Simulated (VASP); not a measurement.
Write the native input for VASP 6.6.1 that does the following.

| Quantity | Value |
| --- | --- |
| Task | single point |
| Functional | PBE |
| Potentials or basis | VASP PAW PBE potentials, release 64 (Cr_pv, O) |
| Cutoff | 600 eV |
| k mesh | 13 × 13 × 13 |
| Occupations | fermi-dirac, width 0.0612256 eV |
| Spin | no spin polarisation |
| Dipole correction | no |
| Further INCAR settings | ALGO = Normal; EDIFF = 1e-06; NBANDS = 22 |

The structure of Cr2O (antifluorite type) lies in POSCAR:

```
Cr2O
1.0
    0.0000000000      2.5108491552      2.5108491552
    2.5108491552      0.0000000000      2.5108491552
    2.5108491552      2.5108491552      0.0000000000
Cr O
2 1
Direct
    0.2500000000      0.2500000000      0.2500000000
    0.7500000000      0.7500000000      0.7500000000
    0.0000000000      0.0000000000      0.0000000000
```

These files were run (other wordings do the same):

INCAR

```
SYSTEM = Cr2O
ALGO = Normal
EDIFF = 1E-6
ENCUT = 600
GGA = PE
GGA_COMPAT = .False.
ISIF = 2
ISMEAR = -1
LASPH = .True.
LCHARG = .False.
LREAL = .False.
LWAVE = .False.
NBANDS = 22
NELM = 120
PREC = Accurate
SIGMA = 0.06122561905347299
```

KPOINTS

```
k-points
0
Gamma
  13 13 13
  0 0 0
```

Potentials or basis: VASP PAW PBE potentials, release 64 (Cr_pv, O).

Launch:

```bash
$ cat potpaw_PBE.64/Cr_pv/POTCAR potpaw_PBE.64/O/POTCAR > POTCAR
$ mpirun -np 1 vasp_std > vasp.out
```

Results of the run:

| Property | Result |
| --- | --- |
| Pressure | -7.4 GPa |
| Band gap on the k mesh | zero (bands 15 and 16 overlap by 0.96 eV) |

Caveat: the cell stands under tension; the run has no spin polarisation.

Run time: 42 s on 1 thread of AMD EPYC 9R45 96-Core Processor (Zen 5) (shared host), peak memory 0.17 GiB.
